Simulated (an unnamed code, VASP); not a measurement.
# C in VASP and in the unnamed code

Contents of INCAR:

```
ALGO = Normal
EDIFF = 1E-7
EDIFFG = -0.002
ENCUT = 600
GGA_COMPAT = False
IBRION = 2
ISIF = 3
ISMEAR = 0
LASPH = True
LCHARG = False
LREAL = False
LWAVE = False
NELM = 120
NELMIN = 4
NSW = 100
PREC = Accurate
SIGMA = 0.02
```

Contents of KPOINTS:

```
k-points
0
Gamma
  12 12 12
```

File POSCAR:

```
C
1.0
    0.0000000000      1.7657957126      1.7657957126
    1.7657957126      0.0000000000      1.7657957126
    1.7657957126      1.7657957126      0.0000000000
C
2
Direct
    0.0000000000      0.0000000000      0.0000000000
    0.2500000000      0.2500000000      0.2500000000
```

Input for the unnamed code:

```yaml
crystal:
  lattice:
    - [0.0, 1.7657957126, 1.7657957126]
    - [1.7657957126, 0.0, 1.7657957126]
    - [1.7657957126, 1.7657957126, 0.0]
  atoms:
    - { symbol: C, position: [0.0, 0.0, 0.0] }
    - { symbol: C, position: [0.25, 0.25, 0.25] }
basis:
  ecutwfc: 420
kpoints:
  mp_grid: { grid: [12, 12, 12] }
hamiltonian:
  xc: lda
  pseudopotentials: { kind: paw, paw: { folder: soft_1 } }
scf:
  occupations: { method: gaussian, width: 0.02 }
output:
  forces: true
  stress: true
  eigenvalues: true
relax:
  adjacent_minimum: "off"
  f_tol: 0.002
  max_steps: 80
  cell: { stress_tol: 0.02 }
```

Alike in both runs: task relaxation of cell and atoms; functional LDA; k mesh 12 × 12 × 12; occupations gaussian, width 0.02 eV; no spin polarisation.

|  | VASP | unnamed code |
| --- | --- | --- |
| version | VASP 6.6.1 | unnamed code |
| potentials or method | VASP PAW LDA potentials, release 64 (C), cutoff 600 eV | scalar-relativistic, plane waves, PAW |
| valence electrons in the cell | 8 | 8 |

```csv
,VASP,unnamed code,unnamed code less VASP
"gap on the k mesh at the Fermi level, each at its own relaxed structure (eV)",4.19,4.20,+0.009
relaxed volume (Å³/atom),5.52,5.51,-0.011
relaxed cell length with the largest relative difference (Å),2.499,2.497,-0.0017
```

LDA's correlation is that of Perdew and Zunger in VASP and of Perdew and Wang (1992) in the unnamed code.

Cost of the runs:

- unnamed code: 1.1 s of wall time on 8 threads of an Intel Xeon Platinum 8259CL (Skylake/Cascade Lake), started by `dft run input.yaml --threads 8 --pin off --max-ram 24576MiB --backend cpu --events-out ev --progress --plain --runs-dir out`.

Each run was timed once on a shared host, so it is rough. The unnamed code's time covers its whole relaxation, of 4 steps. The unnamed code was a development build.
